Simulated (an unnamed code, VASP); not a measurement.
# AlNi in VASP and in the unnamed code

```xyz
6
Lattice="0.0000 -2.8931 0.0000 0.0000 0.0000 -2.8931 9.1793 0.0000 0.0000" Properties=species:S:1:pos:R:3 pbc="T T T"
Al    7.9558    0.0000   -2.8931
Al    2.1697    0.0000   -2.8931
Al    5.0628    0.0000   -2.8931
Ni    0.7231   -1.4465   -1.4465
Ni    3.6162   -1.4465   -1.4465
Ni    6.5093   -1.4465   -1.4465
```

Alike in both runs: task single point; functional PBE; k mesh 20 × 20 × 7; occupations gaussian, width 0.15 eV; no spin polarisation.

|  | VASP | unnamed code |
| --- | --- | --- |
| version | VASP 6.6.1 | unnamed code |
| potentials or method | VASP PAW PBE potentials, release 64 (Al, Ni) | scalar-relativistic, plane waves, PAW |
| plane-wave cutoff (eV) | 520 | 420 |
| valence electrons in the cell | 39 | 63 |

The unnamed code gave:

* gap on the k mesh at the Fermi level (eV): none
* pressure (GPa): -5.5
* traceless stress, the component that is largest in VASP (GPa): -1.57
* rms of the force components (eV/Å): 0.359

Problem. What did VASP give for the same quantities?

Solution. gap on the k mesh at the Fermi level (eV): none; pressure (GPa): -5.4; traceless stress, the component that is largest in VASP (GPa): -1.61; rms of the force components (eV/Å): 0.359.

Atom by atom the forces differ by 0.002 eV/Å (rms over components). A gap of «none» marks a metal or a gap that the smearing closes. The functional is the same, so the differences come from potentials, cutoffs and numerics. VASP's potentials hold 39 valence electrons a cell and the unnamed code's 63, so a difference there can come from the potentials and not from the codes.

Run times:

- unnamed code: 42 s of wall time on 2 threads of an Arm Neoverse V2, started by `dft run input.yaml --threads 2 --pin off --max-ram 5120MiB --backend cpu --events-out ev --progress --plain --runs-dir out`.

Each run was timed once on a host shared with other jobs, which can slow it. A time includes anything else that the run computed. The unnamed code was a development build.
